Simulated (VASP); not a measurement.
# Si2Sb5Se (F-43m) in VASP: single point with PBE

Aim: the single point of Si2Sb5Se with PBE.

All numbers are computed with VASP 6.6.1; they aren't measurements. Logs are shortened: lines on timing, memory, paths and dates and some standing lists are left out, and cuts for length are marked.

### 1 The cell of the first run

Symmetry: F-43m, No. 216, cubic system. The conventional cell has a = 11.937 Å, b = 11.937 Å, c = 11.937 Å, α = 90.00°, β = 90.00°, γ = 90.00°. Si (site symmetry -43m) has 4 Sb at 2.48 Å within 3.3 Å. Sb (site symmetry 3m) has 1 Si at 2.48 Å and 1 Se at 2.69 Å within 3.3 Å. Within 3.5 Å of Se (site symmetry -43m) lie 4 Sb at 2.69 Å.

The cell was generated, and may not be a known phase.

### 2 Single point, PBE

Contents of INCAR:

```
SYSTEM = Si2Sb5Se
ALGO = Normal
EDIFF = 1E-6
ENCUT = 500
GGA = PE
GGA_COMPAT = .FALSE.
ISIF = 2
ISMEAR = 0
LASPH = .TRUE.
LCHARG = .FALSE.
LREAL = .FALSE.
LWAVE = .FALSE.
NBANDS = 30
NELM = 120
PREC = Accurate
SIGMA = 0.2
```

Contents of KPOINTS:

```
k-points
0
G
  3 3 3
  0 0 0
```

Contents of POSCAR:

```
Si2Sb5Se
1.0
    0.0000000000      5.9686659681      5.9686659681
    5.9686659681      0.0000000000      5.9686659681
    5.9686659681      5.9686659681      0.0000000000
Si Sb Se
2 5 1
Direct
    0.2500000000      0.2500000000      0.2500000000
    0.0000000000      0.0000000000      0.0000000000
    0.3699139870      0.3699139870      0.3699139870
    0.3699139870      0.3699139870      0.8902580391
    0.3699139870      0.8902580391      0.3699139870
    0.8902580391      0.3699139870      0.3699139870
    0.7500000000      0.7500000000      0.7500000000
    0.5000000000      0.5000000000      0.5000000000
```

Potentials or basis: VASP PAW PBE potentials, release 64 (Si, Sb, Se).

Started as:

```bash
$ cat potpaw_PBE.64/Si/POTCAR potpaw_PBE.64/Sb/POTCAR potpaw_PBE.64/Se/POTCAR > POTCAR
$ mpirun -np 1 vasp_std > vasp.out
```

OUTCAR:

```text
SYSTEM = Si2Sb5Se
   EDIFF = 1E-6
   ENCUT = 500
   GGA = PE
   ISIF = 2
   ISMEAR = 0
   LASPH = .TRUE.
   LREAL = .FALSE.
   NELM = 120
   PREC = Accurate

 ion  position               nearest neighbor table
   1  0.250  0.250  0.250-   4 2.48   5 2.48   6 2.48   3 2.48
   2  0.000  0.000  0.000-
   3  0.370  0.370  0.370-   1 2.48   8 2.69
   4  0.370  0.370  0.890-   1 2.48   8 2.69
   5  0.370  0.890  0.370-   1 2.48   8 2.69
   6  0.890  0.370  0.370-   1 2.48   8 2.69
   7  0.750  0.750  0.750-
   8  0.500  0.500  0.500-   3 2.69   4 2.69   5 2.69   6 2.69

  LATTYP: Found a face centered cubic cell.
 ALAT       =    11.9373319362

  Lattice vectors:

 A1 = (   0.0000000000,   5.9686659681,   5.9686659681)
 A2 = (   5.9686659681,   0.0000000000,   5.9686659681)
 A3 = (   5.9686659681,   5.9686659681,   0.0000000000)

Analysis of symmetry for initial positions (statically):
=====================================================================
 Subroutine PRICEL returns:
 Original cell was already a primitive cell.

 Routine SETGRP: Setting up the symmetry group for a
 face centered cubic supercell.

 Subroutine GETGRP returns: Found 24 space group operations
 (whereof 24 operations were pure point group operations)
 out of a pool of 48 trial point group operations.

The static configuration has the point symmetry T_d .

Analysis of symmetry for dynamics (positions and initial velocities):
=====================================================================
 Subroutine PRICEL returns:
 Original cell was already a primitive cell.

 Routine SETGRP: Setting up the symmetry group for a
 face centered cubic supercell.

 Subroutine GETGRP returns: Found 24 space group operations
 (whereof 24 operations were pure point group operations)
 out of a pool of 48 trial point group operations.

The dynamic configuration has the point symmetry T_d .

 Subroutine INISYM returns: Found 24 space group operations
 (whereof 24 operations are pure point group operations),
 and found     1 'primitive' translations

----------------------------------------------------------------------------------------

                                     Primitive cell

  volume of cell :     425.2671

  direct lattice vectors                    reciprocal lattice vectors
     0.000000000  5.968665968  5.968665968    -0.083770813  0.083770813  0.083770813
     5.968665968  0.000000000  5.968665968     0.083770813 -0.083770813  0.083770813
     5.968665968  5.968665968  0.000000000     0.083770813  0.083770813 -0.083770813

  length of vectors
     8.440968361  8.440968361  8.440968361     0.145095304  0.145095304  0.145095304

  position of ions in fractional coordinates (direct lattice)
     0.250000000  0.250000000  0.250000000
     0.000000000  0.000000000  0.000000000
     0.369913987  0.369913987  0.369913987
     0.369913987  0.369913987  0.890258039
     0.369913987  0.890258039  0.369913987
     0.890258039  0.369913987  0.369913987
     0.750000000  0.750000000  0.750000000
     0.500000000  0.500000000  0.500000000

  ion indices of the primitive-cell ions
   primitive index   ion index
                 1           1
                 2           2
                 3           3
                 4           4
                 5           5
                 6           6
                 7           7
                 8           8

----------------------------------------------------------------------------------------

 KPOINTS: k-points

Automatic generation of k-mesh.
 Grid dimensions read from file:
 generate k-points for:    3    3    3

 Generating k-lattice:

  Cartesian coordinates                     Fractional coordinates (reciprocal lattice)
    -0.027923604  0.027923604  0.027923604     0.333333333  0.000000000  0.000000000
     0.027923604 -0.027923604  0.027923604     0.000000000  0.333333333  0.000000000
     0.027923604  0.027923604 -0.027923604     0.000000000  0.000000000  0.333333333

  Length of vectors
     0.048365101  0.048365101  0.048365101

  Shift w.r.t. Gamma in fractional coordinates (k-lattice)
     0.000000000  0.000000000  0.000000000

 Subroutine IBZKPT returns following result:
 ===========================================

 Found      4 irreducible k-points:

 Following reciprocal coordinates:
            Coordinates               Weight
  0.000000  0.000000  0.000000      1.000000
  0.333333  0.000000  0.000000      8.000000
  0.333333  0.333333  0.000000      6.000000
 -0.333333  0.333333  0.000000     12.000000
   k-points           NKPTS =      4   k-points in BZ     NKDIM =      4   number of bands    NBANDS=     30
   number of dos      NEDOS =    301   number of ions     NIONS =      8
   total plane-waves  NPLWV = 262144
   dimension x,y,z NGX =    64 NGY =   64 NGZ =   64
   dimension x,y,z NGXF=   128 NGYF=  128 NGZF=  128
   ions per type =               2   5   1
   NGX,Y,Z   is equivalent  to a cutoff of  12.60, 12.60, 12.60 a.u.
   NGXF,Y,Z  is equivalent  to a cutoff of  25.21, 25.21, 25.21 a.u.
 SYSTEM =  Si2Sb5Se
   PREC   = accura    normal or accurate (medium, high low for compatibility)
   ISTART =      0    job   : 0-new  1-cont  2-samecut
   ICHARG =      2    charge: 1-file 2-atom 10-const
   ISPIN  =      1    spin polarized calculation?
   LNONCOLLINEAR =      F non collinear calculations
   LSORBIT =      F    spin-orbit coupling
   LASPH  =      T    aspherical Exc in radial PAW
   ENCUT  =  500.0 eV  36.75 Ry    6.06 a.u.  15.39 15.39 15.39*2*pi/ulx,y,z
   NELM   =    120;   NELMIN=  2; NELMDL= -5     # of ELM steps
   EDIFF  = 0.1E-05   stopping-criterion for ELM
   LREAL  =      F    real-space projection
   EDIFFG = 0.1E-04   stopping-criterion for IOM
   NSW    =      0    number of steps for IOM
   IBRION =     -1    ionic relax: 0-MD 1-quasi-New 2-CG
   NFREE  =      0    steps in history (QN), initial steepest desc. (CG)
   ISIF   =      2    stress and relaxation
   ISYM   =      2    0-nonsym 1-usesym 2-fastsym
   POTIM  = 0.5000    time-step for ionic-motion
   TEBEG  =    0.0;   TEEND  =   0.0 temperature during run
   PSTRESS=    0.0 pullay stress
   NELECT =      39.0000    total number of electrons
   NUPDOWN=      -1.0000    fix difference up-down
   EMIN   =  10.00;   EMAX   =-10.00  energy-range for DOS
   EFERMI =   0.00;   METHOD = LEGACY
   ISMEAR =     0;   SIGMA  =   0.20  broadening in eV -4-tet -1-fermi 0-gaus
   EFERMI_NEDOS =   21; number of points for ismear=-14 and -15
   IALGO  =     38    algorithm
   IMIX   =      4    mixing-type and parameters
     AMIX     =   0.40;   BMIX     =  1.00
     AMIX_MAG =   1.60;   BMIX_MAG =  1.00
  volume/ion in A,a.u.               =      53.16       358.73
  Fermi-wavevector in a.u.,A,eV,Ry     =   0.738260  1.395108  7.415545  0.545027
  Thomas-Fermi vector in A             =   1.832139
   LORBIT       =      0    0 simple, 1 ext, 2 COOP (PROOUT), +10 PAW based schemes
   GGA     = PE    functional components
   LHFCALC =     F    Hartree Fock is set to
   AEXX    =    0.0000 exact exchange contribution
   IVDW    =     0    specifies the selected vdW correction
   LEPSILON=     F    determine dielectric tensor
   LRPA    =     F    only Hartree local field effects (RPA)
 non-spin polarized calculation
 Gauss-broadening in eV      SIGMA  =   0.20
  energy-cutoff  :      500.00
  volume of cell :      425.27
 maximum number of plane-waves:     10849
 NGX is ok and might be reduce to    64

 number of electron      38.9999998 magnetization

 Free energy of the ion-electron system (eV)
  ---------------------------------------------------
  ext. energy  EPLUGINS =         0.00000000
  ---------------------------------------------------
  free energy    TOTEN  =       -21.55438335 eV

  energy without entropy =      -21.22153343  energy(sigma->0) =      -21.38795839

 E-fermi :   0.9387     XC(G=0):  -6.7305

 val. band max:        0.8710720403   @ k =   0.3333   0.0000   0.0000
 cond. band min:       0.9685508928   @ k =  -0.3333   0.3333   0.0000
 fundamental gap:      0.0974788525
 Fermi energy:         0.9387326142

 k-point     1 :       0.0000    0.0000    0.0000
  band No.  band energies     occupation
      1     -13.1792      2.00000
      2      -9.6189      2.00000
      3      -8.1077      2.00000
      4      -8.1077      2.00000
      5      -8.1077      2.00000
      6      -7.1711      2.00000
[... 22 lines left out ...]
     29       4.7188      0.00000
     30       5.1219      0.00000

 k-point     2 :       0.3333    0.0000    0.0000
  band No.  band energies     occupation
      1     -13.1725      2.00000
      2      -9.7667      2.00000
      3      -8.1137      2.00000
      4      -8.1137      2.00000
      5      -7.7312      2.00000
      6      -7.1644      2.00000
[... 22 lines left out ...]
     29       4.8221      0.00000
     30       5.6006      0.00000

 k-point     3 :       0.3333    0.3333    0.0000
  band No.  band energies     occupation
      1     -13.1703      2.00000
      2      -9.8080      2.00000
      3      -8.1202      2.00000
      4      -8.1202      2.00000
      5      -7.5703      2.00000
      6      -7.1714      2.00000
[... 22 lines left out ...]
     29       4.8893      0.00000
     30       5.4613      0.00000

 k-point     4 :      -0.3333    0.3333    0.0000
  band No.  band energies     occupation
      1     -13.1680      2.00000
      2      -9.8466      2.00000
      3      -8.1283      2.00000
      4      -8.1199      2.00000
      5      -7.4079      2.00000
      6      -7.1629      2.00000
[... 22 lines left out ...]
     29       5.0100      0.00000
     30       5.1829      0.00000

------------------------ aborting loop because EDIFF is reached ----------------------------------------

  FORCE on cell =-STRESS in cart. coord.  units (eV):
  Direction    XX          YY          ZZ          XY          YZ          ZX
  --------------------------------------------------------------------------------------
  -------------------------------------------------------------------------------------
  Total       -0.2551531     -0.2551531     -0.2551531      0.0000000      0.0000000     -0.0000000
  in kB       -0.9612793     -0.9612793     -0.9612793      0.0000000      0.0000000     -0.0000000
  external PRESSURE =      -0.9612793 kB  Pullay stress =       0.0000000 kB

 VOLUME and BASIS-vectors are now :
 -----------------------------------------------------------------------------
  energy-cutoff  :      500.00
  volume of cell :      425.27
      direct lattice vectors                 reciprocal lattice vectors
     0.000000000  5.968665968  5.968665968    -0.083770813  0.083770813  0.083770813
     5.968665968  0.000000000  5.968665968     0.083770813 -0.083770813  0.083770813
     5.968665968  5.968665968  0.000000000     0.083770813  0.083770813 -0.083770813

 POSITION                                       TOTAL-FORCE (eV/Angst)
 -----------------------------------------------------------------------------------
      2.98433      2.98433      2.98433         0.000000     -0.000000      0.000000
      0.00000      0.00000      0.00000         0.000000      0.000000      0.000000
      4.41579      4.41579      4.41579         0.024733      0.024733      0.024733
      7.52155      7.52155      4.41579        -0.024733     -0.024733      0.024733
      7.52155      4.41579      7.52155        -0.024733      0.024733     -0.024733
      4.41579      7.52155      7.52155         0.024733     -0.024733     -0.024733
      8.95300      8.95300      8.95300         0.000000      0.000000      0.000000
      5.96867      5.96867      5.96867         0.000000     -0.000000      0.000000
 -----------------------------------------------------------------------------------
    total drift:                               -0.000000     -0.000000     -0.000000

  FREE ENERGIE OF THE ION-ELECTRON SYSTEM (eV)
  ---------------------------------------------------
  free  energy   TOTEN  =       -21.5543833503 eV

  energy  without entropy=      -21.2215334312  energy(sigma->0) =      -21.38795839
```

Run time: 2.4 min. Hardware: 1 thread of Intel Xeon (Emerald Rapids), shared host; peak memory 0.57 GiB.

What came out:

| Quantity | Value |
| --- | --- |
| Free energy | -21.5544 eV |
| Pressure | -0.1 GPa |
| Largest force | 0.043 eV/Å |
| Band gap on the k mesh | zero (an odd number of electrons rules out a gap without spin polarisation) |

Forces in eV/Å, atoms in the order of the input:
```
Si   0.000  0.000  0.000
Si   0.000  0.000  0.000
Sb   0.025  0.025  0.025
Sb  -0.025 -0.025  0.025
Sb  -0.025  0.025 -0.025
Sb   0.025 -0.025 -0.025
Sb   0.000  0.000  0.000
Se   0.000  0.000  0.000
```

Caveat: spin-orbit coupling is left out, which moves the levels of the heavy elements; an odd number of electrons without spin polarisation forces a metal; a magnetic or distorted state may lie lower.

The gap in the log of VASP goes by the Fermi energy; the results here count the filled bands.